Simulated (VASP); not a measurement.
Input of a VASP 6.6.1 run:

Contents of INCAR:

```
SYSTEM = Nb
ALGO = Normal
EDIFF = 1E-6
ENCUT = 500
GGA = PS
GGA_COMPAT = .False.
ISIF = 2
ISMEAR = -1
LASPH = .True.
LCHARG = .True.
LELF = .True.
LREAL = .False.
LVHAR = .True.
LWAVE = .False.
NBANDS = 12
NELM = 120
PREC = Accurate
SIGMA = 0.1
```

Contents of KPOINTS:

```
k-points
0
Gamma
  14 14 14
  0 0 0
```

POSCAR

```
Nb
1.0
   -1.6370811013      1.6370811013      1.6370811013
    1.6370811013     -1.6370811013      1.6370811013
    1.6370811013      1.6370811013     -1.6370811013
Nb
1
Direct
    0.0000000000      0.0000000000      0.0000000000
```

Potentials or basis: VASP PAW PBE potentials, release 64 (Nb_sv).

Launch:

```console
$ cat potpaw_PBE.64/Nb_sv/POTCAR > POTCAR
$ mpirun -np 1 vasp_std > vasp.out
```

Task: What does it give for the band gap on the k mesh?

Result: Zero (an odd number of electrons rules out a gap without spin polarisation).

Task: What does it give for the pressure?

Result: -0.4 GPa.

Caveat: the PAW data sets were made with another functional, which shifts forces and pressure a little.

The PBEsol single point behind this took 10 s (wall time) on one MPI rank of Intel Xeon 8481C. The host was shared with other jobs, which can slow a run.
